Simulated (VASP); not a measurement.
A run of VASP 6.6.1 is set up as follows.

POSCAR

```
C
1.0
    0.0000000000      2.1267565393      3.5617636578
    1.1542459320      0.0000000000      3.5617636578
    1.1542459320      2.1267565393      0.0000000000
C
2
Direct
    0.1667039277      0.8332960723      0.1667039277
    0.8332960723      0.1667039277      0.8332960723
```

Contents of INCAR.step1:

```
PREC = Accurate
ENCUT = 520
ISMEAR = 0
SIGMA = 0.05
LREAL = F
LASPH = T
NELM = 80
NBANDS = 11
GGA = PE
ALGO = Normal
EDIFF = 1E-4
LWAVE = T
LCHARG = F
```

File INCAR.step2:

```
PREC = Accurate
ENCUT = 520
EDIFF = 1E-7
ISMEAR = 0
SIGMA = 0.05
LREAL = F
LASPH = T
NELM = 80
ALGO = Normal
ISIF = 2
LWAVE = F
LCHARG = F
METAGGA = R2SCAN
LMIXTAU = T
NBANDS = 11
ISTART = 1
```

The input KPOINTS:

```
Automatic mesh
0
Gamma
  14 14 14
```

Potentials or basis: VASP PAW PBE potentials, release 64 (C).

The run is started by

```sh
$ cat potpaw_PBE.64/C/POTCAR > POTCAR
$ cp INCAR.step1 INCAR
$ mpirun -np 1 vasp_std > vasp.out
$ cp INCAR.step2 INCAR
$ mpirun -np 1 vasp_std > vasp.out
```

What does it give for the largest force?

1.117 eV/Å.

What does it give for the pressure?

30.2 GPa.

Forces in eV/Å, atoms in the order of the input:
```
C    0.000 -1.117  0.000
C    0.000  1.117  0.000
```

Caveat: the cell differs from its parent crystal (strain -0.0600 x Voigt [1, 0, 0, 0, 0, 0]); the stress differs along the axes, from -0 to 78 GPa; the PAW data sets were made with another functional, which shifts forces and pressure a little.

Time and hardware: the r2SCAN single point behind this (2 atoms in its input) took 3.8 min (wall time) on one MPI rank of Intel Xeon Platinum 8488C (Sapphire Rapids). The host was shared with other jobs, which can slow a run.
